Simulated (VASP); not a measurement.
Input of a VASP 6.6.1 run:

Contents of INCAR:

```
  ALGO = Normal
  EDIFF = 1E-6
  ENCUT = 520
  GGA = PE
  ISIF = 2
  ISMEAR = -1
  LASPH = T
  LCHARG = T
  LELF = T
  LREAL = Auto
  LVHAR = T
  LWAVE = F
  NBANDS = 105
  NELM = 60
  PREC = Accurate
  SIGMA = 0.1913
```

KPOINTS

```
k-points
0
Gamma
  3 3 3
```

The input POSCAR:

```
Hf2Ti7Si2Sn5
1.0
    6.9502750000     -0.0960840000      0.1117440000
   -0.0960840000      7.2928480000     -0.0979470000
    0.1117440000     -0.0979470000      7.1420180000
Ti Sn Hf Si
7 5 2 2
Direct
    0.5051616913      0.0815309435      0.0182408526
    0.2776665778      0.5761463155      0.7879066340
    0.9961336722      0.1269066714      0.5484123537
    0.9040439905      0.0620208600      0.2062062026
    0.7619631024      0.3145872165      0.7964639902
    0.2740780166      0.3965360532      0.2702952481
    0.2538554670      0.8444235087      0.4183214098
    0.4228170071      0.2062610513      0.6441997728
    0.7024103722      0.3859332051      0.3202756057
    0.0437609348      0.6826915256      0.1132963066
    0.6590130251      0.8700793543      0.4997116135
    0.5442119045      0.6731972058      0.0645649436
    0.9326952238      0.6008776107      0.5738208043
    0.7819844852      0.9401968051      0.8566726632
    0.1673676040      0.8883418819      0.7556517525
    0.1060706362      0.2010523385      0.9414639207
```

Potentials or basis: VASP PAW PBE potentials, release 64 (Ti_sv, Sn_d, Hf_pv, Si).

Launch:

```sh
$ cat potpaw_PBE.64/Ti_sv/POTCAR potpaw_PBE.64/Sn_d/POTCAR potpaw_PBE.64/Hf_pv/POTCAR potpaw_PBE.64/Si/POTCAR > POTCAR
$ mpirun -np 1 vasp_std > vasp.out
```

(1) Estimate the band gap on the k mesh.

(2) Estimate the largest force.

Answers

(1) zero (bands 91 and 92 overlap by 0.04 eV).

(2) 2.804 eV/Å.

Caveat: the atoms stand as in a frame of molecular dynamics; spin-orbit coupling is left out, which moves the levels of the heavy elements.

Run time: the PBE single point behind this (16 atoms in its input) took 68 min of wall time on one MPI rank of Intel Xeon 8259CL. The host was shared with other jobs, which can slow a run.
